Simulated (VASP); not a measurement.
# Ir (Pm-3m) in VASP: further runs

Runs on Ir. Level: PBE. Tasks: electric field gradients.

All numbers are computed with VASP 6.6.1; they aren't measurements. Logs are shortened: lines on timing, memory, paths and dates and some standing lists are left out, and cuts for length are marked.

### Step 1. The cell of the first run

It takes space group Pm-3m (No. 221, cubic). The conventional cell has a = 2.518 Å, b = 2.518 Å, c = 2.518 Å, α = 90.00°, β = 90.00°, γ = 90.00°. Within 3.3 Å of Ir (site symmetry m-3m) lie 6 Ir at 2.52 Å.

### Step 2. Electric field gradients, PBE (volume scaled by 0.9405)

INCAR

```
SYSTEM = Ir
ALGO = Normal
EDIFF = 1E-8
ENCUT = 400
GGA = PE
GGA_COMPAT = .FALSE.
ISIF = 2
ISMEAR = -1
LASPH = .TRUE.
LCHARG = .FALSE.
LEFG = .TRUE.
LREAL = .FALSE.
LWAVE = .FALSE.
NBANDS = 10
NELM = 120
PREC = Accurate
SIGMA = 0.05
```

KPOINTS

```
k-points
0
G
  14 14 14
  0 0 0
```

POSCAR

```
Ir
1.0
    2.5179487926      0.0000000000      0.0000000000
    0.0000000000      2.5179487926      0.0000000000
    0.0000000000      0.0000000000      2.5179487926
Ir
1
Direct
    0.0000000000      0.0000000000      0.0000000000
```

Potentials or basis: VASP PAW PBE potentials, release 64 (Ir).

On the command line:

```
$ cat potpaw_PBE.64/Ir/POTCAR > POTCAR
$ mpirun -np 1 vasp_std > vasp.out
```

OUTCAR:

```text
SYSTEM = Ir
   EDIFF = 1E-8
   ENCUT = 400
   GGA = PE
   ISIF = 2
   ISMEAR = -1
   LASPH = .TRUE.
   LREAL = .FALSE.
   NELM = 120
   PREC = Accurate

 ion  position               nearest neighbor table
   1  0.000  0.000  0.000-

  LATTYP: Found a simple cubic cell.
 ALAT       =     2.5179487926

  Lattice vectors:

 A1 = (   2.5179487926,   0.0000000000,   0.0000000000)
 A2 = (   0.0000000000,   2.5179487926,   0.0000000000)
 A3 = (   0.0000000000,   0.0000000000,   2.5179487926)

Analysis of symmetry for initial positions (statically):
=====================================================================
 Subroutine PRICEL returns:
 Original cell was already a primitive cell.

 Routine SETGRP: Setting up the symmetry group for a
 simple cubic supercell.

 Subroutine GETGRP returns: Found 48 space group operations
 (whereof 48 operations were pure point group operations)
 out of a pool of 48 trial point group operations.

The static configuration has the point symmetry O_h .

Analysis of symmetry for dynamics (positions and initial velocities):
=====================================================================
 Subroutine PRICEL returns:
 Original cell was already a primitive cell.

 Routine SETGRP: Setting up the symmetry group for a
 simple cubic supercell.

 Subroutine GETGRP returns: Found 48 space group operations
 (whereof 48 operations were pure point group operations)
 out of a pool of 48 trial point group operations.

The dynamic configuration has the point symmetry O_h .

 Subroutine INISYM returns: Found 48 space group operations
 (whereof 48 operations are pure point group operations),
 and found     1 'primitive' translations

----------------------------------------------------------------------------------------

                                     Primitive cell

  volume of cell :      15.9640

  direct lattice vectors                    reciprocal lattice vectors
     2.517948793  0.000000000  0.000000000     0.397148664  0.000000000  0.000000000
     0.000000000  2.517948793  0.000000000     0.000000000  0.397148664  0.000000000
     0.000000000  0.000000000  2.517948793     0.000000000  0.000000000  0.397148664

  length of vectors
     2.517948793  2.517948793  2.517948793     0.397148664  0.397148664  0.397148664

  position of ions in fractional coordinates (direct lattice)
     0.000000000  0.000000000  0.000000000

  ion indices of the primitive-cell ions
   primitive index   ion index
                 1           1

----------------------------------------------------------------------------------------

 KPOINTS: k-points

Automatic generation of k-mesh.
 Grid dimensions read from file:
 generate k-points for:   14   14   14

 Generating k-lattice:

  Cartesian coordinates                     Fractional coordinates (reciprocal lattice)
     0.028367762  0.000000000  0.000000000     0.071428571  0.000000000  0.000000000
     0.000000000  0.028367762  0.000000000     0.000000000  0.071428571  0.000000000
     0.000000000  0.000000000  0.028367762     0.000000000  0.000000000  0.071428571

  Length of vectors
     0.028367762  0.028367762  0.028367762

  Shift w.r.t. Gamma in fractional coordinates (k-lattice)
     0.000000000  0.000000000  0.000000000

 Subroutine IBZKPT returns following result:
 ===========================================

 Found    120 irreducible k-points:

 Following reciprocal coordinates:
            Coordinates               Weight
  0.000000  0.000000  0.000000      1.000000
  0.071429  0.000000  0.000000      6.000000
  0.142857  0.000000  0.000000      6.000000
  0.214286  0.000000  0.000000      6.000000
  0.285714  0.000000  0.000000      6.000000
  0.357143  0.000000  0.000000      6.000000
[... 16 lines left out ...]
  0.285714  0.214286  0.000000     24.000000
  0.357143  0.214286  0.000000     24.000000
 [... further k-points ...]
   k-points           NKPTS =    120   k-points in BZ     NKDIM =    120   number of bands    NBANDS=     10
   number of dos      NEDOS =    301   number of ions     NIONS =      1
   total plane-waves  NPLWV =   4096
   dimension x,y,z NGX =    16 NGY =   16 NGZ =   16
   dimension x,y,z NGXF=    32 NGYF=   32 NGZF=   32
   ions per type =               1
   NGX,Y,Z   is equivalent  to a cutoff of  10.56, 10.56, 10.56 a.u.
   NGXF,Y,Z  is equivalent  to a cutoff of  21.13, 21.13, 21.13 a.u.
 SYSTEM =  Ir
   PREC   = accura    normal or accurate (medium, high low for compatibility)
   ISTART =      0    job   : 0-new  1-cont  2-samecut
   ICHARG =      2    charge: 1-file 2-atom 10-const
   ISPIN  =      1    spin polarized calculation?
   LNONCOLLINEAR =      F non collinear calculations
   LSORBIT =      F    spin-orbit coupling
   LASPH  =      T    aspherical Exc in radial PAW
   ENCUT  =  400.0 eV  29.40 Ry    5.42 a.u.   4.11  4.11  4.11*2*pi/ulx,y,z
   NELM   =    120;   NELMIN=  2; NELMDL= -5     # of ELM steps
   EDIFF  = 0.1E-07   stopping-criterion for ELM
   LREAL  =      F    real-space projection
   EDIFFG = 0.1E-06   stopping-criterion for IOM
   NSW    =      0    number of steps for IOM
   IBRION =     -1    ionic relax: 0-MD 1-quasi-New 2-CG
   NFREE  =      0    steps in history (QN), initial steepest desc. (CG)
   ISIF   =      2    stress and relaxation
   ISYM   =      2    0-nonsym 1-usesym 2-fastsym
   POTIM  = 0.5000    time-step for ionic-motion
   TEBEG  =    0.0;   TEEND  =   0.0 temperature during run
   PSTRESS=    0.0 pullay stress
   NELECT =       9.0000    total number of electrons
   NUPDOWN=      -1.0000    fix difference up-down
   EMIN   =  10.00;   EMAX   =-10.00  energy-range for DOS
   EFERMI =   0.00;   METHOD = LEGACY
   ISMEAR =    -1;   SIGMA  =   0.05  broadening in eV -4-tet -1-fermi 0-gaus
   EFERMI_NEDOS =   21; number of points for ismear=-14 and -15
   IALGO  =     38    algorithm
   IMIX   =      4    mixing-type and parameters
     AMIX     =   0.40;   BMIX     =  1.00
     AMIX_MAG =   1.60;   BMIX_MAG =  1.00
  volume/ion in A,a.u.               =      15.96       107.73
  Fermi-wavevector in a.u.,A,eV,Ry     =   1.352411  2.555687 24.885276  1.829016
  Thomas-Fermi vector in A             =   2.479752
   LORBIT       =      0    0 simple, 1 ext, 2 COOP (PROOUT), +10 PAW based schemes
   GGA     = PE    functional components
   LHFCALC =     F    Hartree Fock is set to
   AEXX    =    0.0000 exact exchange contribution
   IVDW    =     0    specifies the selected vdW correction
   LEPSILON=     F    determine dielectric tensor
   LRPA    =     F    only Hartree local field effects (RPA)
 non-spin polarized calculation
  energy-cutoff  :      400.00
  volume of cell :       15.96
 maximum number of plane-waves:       304
   NGX =  9   NGY =  9   NGZ =  9

 number of electron       9.0000005 magnetization

 Free energy of the ion-electron system (eV)
  ---------------------------------------------------
  ext. energy  EPLUGINS =         0.00000000
  ---------------------------------------------------
  free energy    TOTEN  =        -7.82034306 eV

  energy without entropy =       -7.81071739  energy(sigma->0) =       -7.81553022

 E-fermi :   8.3490     XC(G=0): -13.1034

 val. band max:        8.3277054733   @ k =   0.1429   0.1429   0.0714
 cond. band min:       8.4122985010   @ k =   0.3571   0.2857   0.0000
 fundamental gap:      0.0845930278
 Fermi energy:         8.3489853290

 k-point     1 :       0.0000    0.0000    0.0000
  band No.  band energies     occupation
      1      -1.3063      2.00000
      2       1.8741      2.00000
      3       1.8741      2.00000
      4       9.7813      0.00000
      5       9.7813      0.00000
      6       9.7813      0.00000
      7      24.3421      0.00000
      8      24.3421      0.00000
      9      24.3421      0.00000
     10      30.5903      0.00000

 k-point     2 :       0.0714    0.0000    0.0000
  band No.  band energies     occupation
      1      -1.1392      2.00000
      2       1.9100      2.00000
      3       2.0422      2.00000
      4       9.5864      0.00000
      5       9.5864      0.00000
      6       9.7961      0.00000
      7      23.2952      0.00000
      8      24.6620      0.00000
      9      24.6620      0.00000
     10      31.2769      0.00000
[... 274 lines left out ...]
 k-point    24 :       0.3571    0.2143    0.0000
  band No.  band energies     occupation
      1       2.1087      2.00000
      2       3.5304      2.00000
      3       4.9764      2.00000
      4       7.4145      2.00000
      5       8.0550      1.99443
      6       8.7919      0.00028
      7      17.0970      0.00000
      8      23.3398      0.00000
      9      27.1706      0.00000
     10      31.5285      0.00000

 [... further k-points ...]
[... 5 lines left out ...]
  --------------------------------------------------------------------------------------
  -------------------------------------------------------------------------------------
  Total        1.7897517      1.7897517      1.7897517     -0.0000000      0.0000000     -0.0000000
  in kB      179.6233064    179.6233064    179.6233064     -0.0000000      0.0000000     -0.0000000
  external PRESSURE =     179.6233064 kB  Pullay stress =       0.0000000 kB

 VOLUME and BASIS-vectors are now :
 -----------------------------------------------------------------------------
  energy-cutoff  :      400.00
  volume of cell :       15.96
      direct lattice vectors                 reciprocal lattice vectors
     2.517948793  0.000000000  0.000000000     0.397148664  0.000000000  0.000000000
     0.000000000  2.517948793  0.000000000     0.000000000  0.397148664  0.000000000
     0.000000000  0.000000000  2.517948793     0.000000000  0.000000000  0.397148664

 POSITION                                       TOTAL-FORCE (eV/Angst)
 -----------------------------------------------------------------------------------
      0.00000      0.00000      0.00000         0.000000      0.000000      0.000000
 -----------------------------------------------------------------------------------
    total drift:                                0.000000     -0.000000      0.000000

  FREE ENERGIE OF THE ION-ELECTRON SYSTEM (eV)
  ---------------------------------------------------
  free  energy   TOTEN  =        -7.8203430588 eV

  energy  without entropy=       -7.8107173860  energy(sigma->0) =       -7.81553022

 Electric field gradients (V/A^2)
---------------------------------------------------------------------
 ion       V_xx      V_yy      V_zz      V_xy      V_xz      V_yz
---------------------------------------------------------------------
   1      -0.000    -0.000     0.000     0.000     0.000    -0.000
---------------------------------------------------------------------

 Electric field gradients after diagonalization (V/A^2)
 (convention: |V_zz| > |V_xx| > |V_yy|)
----------------------------------------------------------------------
 ion       V_xx      V_yy      V_zz     asymmetry (V_yy - V_xx)/ V_zz
----------------------------------------------------------------------
   1       0.000    -0.000    -0.000       1.550
----------------------------------------------------------------------

           NMR quadrupolar parameters

 Cq : quadrupolar parameter    Cq=e*Q*V_zz/h
 eta: asymmetry parameters     (V_yy - V_xx)/ V_zz
 Q  : nuclear electric quadrupole moment in mb (millibarn)
----------------------------------------------------------------------
 ion       Cq(MHz)       eta       Q (mb)
----------------------------------------------------------------------
   1      -0.000       1.550       1.000
----------------------------------------------------------------------
```

Wall time 3.3 s (1 thread of Intel Xeon 6975P-C (Granite Rapids), shared host); peak memory 0.12 GiB.

Results:

* Free energy: -7.8203 eV
* Pressure: 18.0 GPa

Caveat: without QUAD_EFG the Cq values of the log hold for a quadrupole moment of 1 mb, not for the nuclei; spin-orbit coupling is left out, which moves the levels of the heavy elements.

(Continued in part 2 of 2.)
